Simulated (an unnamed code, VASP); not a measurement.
# One calculation of MgO, two programs

File POSCAR:

```
MgO
1.0
    3.2882172281      0.0000000000      0.0000000000
   -1.6441086140      2.8476796527      0.0000000000
    0.0000000000      0.0000000000      4.9840226120
Mg O
2 2
Direct
    0.3333333333      0.6666666667     -0.0114163355
    0.6666666667      0.3333333333      0.4885836645
    0.3333333333      0.6666666667      0.3864163355
    0.6666666667      0.3333333333      0.8864163355
```

Contents of INCAR.step1:

```
PREC = Accurate ; ENCUT = 520
EDIFF = 1E-5 ; ISMEAR = 0
SIGMA = 0.01 ; LREAL = False
LASPH = True ; NELM = 100
ALGO = Normal ; ISIF = 2
LWAVE = True ; LCHARG = False
GGA = PE ; NBANDS = 16
```

File INCAR.step2:

```
PREC = Accurate ; ENCUT = 520
EDIFF = 1E-7 ; ISMEAR = 0
SIGMA = 0.01 ; LREAL = False
LASPH = True ; NELM = 100
ALGO = Normal ; ISIF = 2
LWAVE = False ; LCHARG = False
GGA = PE ; LHFCALC = True
HFSCREEN = 0.2079 ; PRECFOCK = Normal
ISTART = 1 ; NBANDS = 16
```

KPOINTS

```
regular mesh
0
Gamma
  6 6 4
```

Input for the unnamed code:

```yaml
crystal:
  lattice:
    - [3.2882172281, 0.0, 0.0]
    - [-1.644108614, 2.8476796527, 0.0]
    - [0.0, 0.0, 4.984022612]
  atoms:
    - { symbol: Mg, position: [0.3333333333, 0.6666666667, -0.0114163355] }
    - { symbol: Mg, position: [0.6666666667, 0.3333333333, 0.4885836645] }
    - { symbol: O, position: [0.3333333333, 0.6666666667, 0.3864163355] }
    - { symbol: O, position: [0.6666666667, 0.3333333333, 0.8864163355] }
kpoints:
  mp_grid: { grid: [6, 6, 4] }
  band_path:
    path:
      - [0.0, 0.0, 0.0]
      - [0.5, 0.0, 0.0]
      - [0.3333333333, 0.3333333333, 0.0]
      - [0.0, 0.0, 0.5]
      - [0.5, 0.0, 0.5]
      - [0.3333333333, 0.3333333333, 0.5]
    npoints: 1
hamiltonian:
  xc: hse06
scf:
  occupations: { method: fixed }
  n_extra_bands: 5
output:
  forces: true
  stress: true
  eigenvalues: true
```

Change from the starting cell: uniaxial_z strain -1.0%.

Alike in both runs: task single point; functional HSE06; k mesh 6 × 6 × 4; no spin polarisation.

|  | VASP | unnamed code |
| --- | --- | --- |
| version | VASP 6.6.1 | unnamed code |
| potentials or method | VASP PAW PBE potentials, release 64 (Mg, O) | plane waves, PAW |
| plane-wave cutoff (eV) | 520 | 420 |
| occupations | gaussian, width 0.01 eV | fixed |
| valence electrons in the cell | 16 | 32 |

|  | VASP | unnamed code | unnamed code less VASP |
| --- | --- | --- | --- |
| gap on the k mesh at the Fermi level (eV) | 5.15 | 5.18 | +0.029 |
| pressure (GPa) | 1.0 | 1.1 | +0.06 |
| traceless stress, the component that is largest in VASP (GPa) | 0.25 | 0.23 | -0.022 |

VASP's potentials hold 16 valence electrons a cell and the unnamed code's 32, so a difference there can come from the potentials and not from the codes. The unnamed code's warnings: stress exchange threshold loose, stress scf threshold loose.

Run times:

|  | unnamed code | VASP |
| --- | --- | --- |
| wall time | 41 s | not given |
| run on | 2 threads | 1 core |
| processor | AMD EPYC 7R13 (Zen 3) | Intel Xeon 6975P-C (Granite Rapids) |
| GPUs | 1 NVIDIA H100 GPU | none |
| launch command | not recorded | `mpirun -np 1 vasp_std > vasp.out` |

Each run was timed once on a host shared with other jobs, which can slow it. A time includes anything else that the run computed. The unnamed code was a development build. These times show the scale of the cost.
